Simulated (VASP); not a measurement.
Input of a VASP 6.6.1 run:

INCAR

```
  PREC = Accurate
  ENCUT = 520
  EDIFF = 1E-6
  ISMEAR = 0
  SIGMA = 0.05
  LREAL = Auto
  LASPH = T
  NELM = 150
  ALGO = Normal
  ISIF = 2
  LWAVE = F
  LCHARG = F
  ISPIN = 2
  MAGMOM = 0 0 0 0 0 0 0 0 0.06 0.06 0.06 0.06 0.11 0.11 0.1 0.1 -0.01 -0.01 -0.01 -0.01 -0.01 -0.01 -0.01 -0.01 0 0 0 0 -0.01 -0.01 -0.01 -0.01 0 0 0 0 -0.01 -0.01 -0.01 -0.01 0
  LORBIT = 11
  LMAXMIX = 4
  GGA = PE
  NBANDS = 190
  LUSENCCL = F
```

The input KPOINTS:

```
Automatic mesh
0
Gamma
  2 2 2
```

File POSCAR:

```
Sr8Ti8HO24
1.0
    7.8105600000      0.0000000000      0.0000000000
    0.0000000000      7.8105600000      0.0000000000
    0.0000000000      0.0000000000      7.8105600000
Sr Ti O H
8 8 24 1
Direct
    0.2525571231      0.2521305121      0.2517426705
    0.2554890225      0.2440215337      0.7518133604
    0.2654743055      0.7576742485      0.2517295828
    0.2606928588      0.7563617509      0.7520492724
    0.7402495005      0.2482843446      0.2519455715
    0.7421258691      0.2433752369      0.7518646710
    0.7289956509      0.7609791697      0.2517873527
    0.7405397521      0.7520460248      0.7521623908
   -0.0018938780     -0.0086516998      0.0054989168
   -0.0019399160     -0.0088374983      0.4985863867
   -0.0011552739      0.4929398636     -0.0145857715
   -0.0010397925      0.4931198163      0.5187684954
    0.4980743953      0.0037556799      0.0013259884
    0.4979673175      0.0036861325      0.5021952492
    0.4982007228      0.5013972496      0.0007882269
    0.4981288471      0.5014448673      0.5026383254
    0.2471742099     -0.0006901311     -0.0024348463
    0.2472064792     -0.0014608741      0.5057456716
    0.2463643763      0.5043285839      0.0143974856
    0.2462682826      0.5054303682      0.4892874439
    0.7487983983      0.0045514055      0.0062882699
    0.7488096588      0.0054236456      0.4970059805
    0.7501586694      0.5002633803     -0.0162756304
    0.7503045139      0.4996382521      0.5200439349
    0.0009417030      0.2551560318     -0.0315992656
    0.0017226235      0.2554093302      0.5350019713
   -0.0049200062      0.7500117802      0.0490012166
   -0.0056535247      0.7498823657      0.4544548983
    0.4961049772      0.2520972796      0.0098511790
    0.4953614644      0.2521484471      0.4935231237
    0.5003726722      0.7526243195     -0.0060753693
    0.5012371779      0.7527021330      0.5092993735
    0.0021230446      0.0407447169      0.2515589630
   -0.0061765543     -0.0337850463      0.7514753846
   -0.0162025871      0.4723580573      0.2518731340
    0.0130508360      0.5463816950      0.7520250282
    0.4940587721     -0.0042133779      0.2516235347
    0.5018708541      0.0104702566      0.7516648344
    0.5124062184      0.5100854236      0.2517077450
    0.4833138289      0.4937410670      0.7516978662
    0.9918959441      0.5983744306      0.2526005718
```

Potentials or basis: VASP PAW PBE potentials, release 64 (Sr_sv, Ti_sv, O, H).

The run is started by

```console
$ cat potpaw_PBE.64/Sr_sv/POTCAR potpaw_PBE.64/Ti_sv/POTCAR potpaw_PBE.64/O/POTCAR potpaw_PBE.64/H/POTCAR > POTCAR
$ mpirun -np 1 vasp_std > vasp.out
```

Problem. Predict the net moment.

Solution. 0.00 μB per cell.

Problem. What does it give for the pressure?

Solution. 6.5 GPa.

Forces in eV/Å, atoms in the order of the input:
```
Sr  -0.018  0.012  0.005
Sr   0.008 -0.006  0.005
Sr  -0.057 -0.001  0.003
Sr  -0.031 -0.011 -0.006
Sr   0.010  0.018  0.001
Sr  -0.013 -0.004 -0.006
Sr   0.041  0.001 -0.002
Sr   0.020 -0.009 -0.013
Ti   0.005 -0.079 -0.014
Ti   0.003 -0.072  0.012
Ti   0.001  0.073  0.039
Ti  -0.014  0.053 -0.056
Ti  -0.003 -0.031 -0.028
Ti   0.004 -0.029  0.015
Ti   0.009 -0.014 -0.020
Ti   0.016  0.000  0.015
O    0.019  0.019  0.004
O    0.019  0.023 -0.009
O   -0.002  0.007  0.004
O    0.022 -0.002 -0.006
O   -0.012  0.018  0.001
O   -0.010  0.016  0.001
O    0.003  0.004  0.015
O   -0.017  0.003 -0.009
O   -0.005 -0.003  0.014
O   -0.004 -0.033 -0.008
O   -0.004 -0.022 -0.022
O    0.002 -0.005  0.010
O    0.004 -0.002  0.008
O   -0.002  0.000 -0.004
O    0.001  0.007  0.011
O   -0.006  0.003  0.003
O   -0.005  0.029  0.016
O    0.000  0.030  0.009
O   -0.003 -0.066 -0.001
O   -0.004  0.023 -0.005
O    0.004  0.023  0.008
O    0.001  0.007  0.004
O   -0.007 -0.005  0.006
O    0.005 -0.004  0.004
H    0.018  0.029 -0.002
```

Caveat: the k points lie up to 0.40 Å⁻¹ apart.

Time and hardware: the PBE single point behind this (41 atoms in its input) took 14 min on one NVIDIA H100 GPU, with one MPI rank of AMD EPYC 7R13 (Zen 3). The host and GPU were shared with other jobs.
